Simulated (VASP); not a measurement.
Set up this calculation in VASP 6.6.1, as the native input.

| Quantity | Value |
| --- | --- |
| Task | relaxation of shape and atoms at fixed volume |
| Functional | PBEsol |
| Potentials or basis | VASP PAW PBE potentials, release 64 (Cm, F) |
| Cutoff | 600 eV |
| k mesh | 6 × 6 × 6 |
| Occupations | gaussian, width 0.05 eV |
| Spin | collinear spin |
| Starting moments | [6.69, 0.0, 0.0] μB |
| Dipole correction | no |
| Further INCAR settings | ALGO = Normal; EDIFF = 1e-07; IBRION = 2; EDIFFG = -0.04; NSW = 60; ISIF = 4 |

The structure of CmF2 lies in POSCAR:

```
CmF2
1.0
    2.0051197194      1.1576564098      3.7135981042
   -2.0051197194      1.1576564098      3.7135981042
    0.0000000000     -2.3153128195      3.7135981042
Cm F
1 2
Direct
    0.0000000000      0.0000000000      0.0000000000
    0.2732248583      0.2732248583      0.2732248583
    0.7267751417      0.7267751417      0.7267751417
```

The input as run:

INCAR

```
SYSTEM = CmF2
  PREC = Accurate
  ENCUT = 600
  EDIFF = 1E-7
  ISMEAR = 0
  SIGMA = 0.05
  LREAL = .False.
  LASPH = .True.
  NELM = 200
  ALGO = Normal
  ISIF = 4
  LWAVE = .False.
  LCHARG = .False.
  ISPIN = 2
  MAGMOM = 6.69 0 0
  LORBIT = 11
  LMAXMIX = 6
  GGA = PS
  IBRION = 2
  NSW = 60
  EDIFFG = -0.04
  GGA_COMPAT = .False.
  NELMIN = 4
```

KPOINTS

```
Automatic mesh
0
Gamma
  6 6 6
  0 0 0
```

Potentials or basis: VASP PAW PBE potentials, release 64 (Cm, F).

Launch:

```console
$ cat potpaw_PBE.64/Cm/POTCAR potpaw_PBE.64/F/POTCAR > POTCAR
$ mpirun -np 1 vasp_std > vasp.out
```

It gave:

- Energy gained by relaxing: 31.6 meV/atom
- Ionic steps: 14
- Pressure after relaxing: -7.3 GPa
- Largest force after relaxing: 0.034 eV/Å
- Net moment: 6.28 μB per cell
- Site moments: Cm +6.27; F -0.01 μB
- Valence electrons inside the program's atomic spheres: Cm 16.14; F 6.06

Caveat: the magnetic or orbital state may not be the lowest; the PAW data sets were made with another functional, which shifts forces and pressure a little.

Wall time 42 min on 1 thread of Intel Xeon 8259CL, with other jobs on the host, peak memory 0.32 GiB.
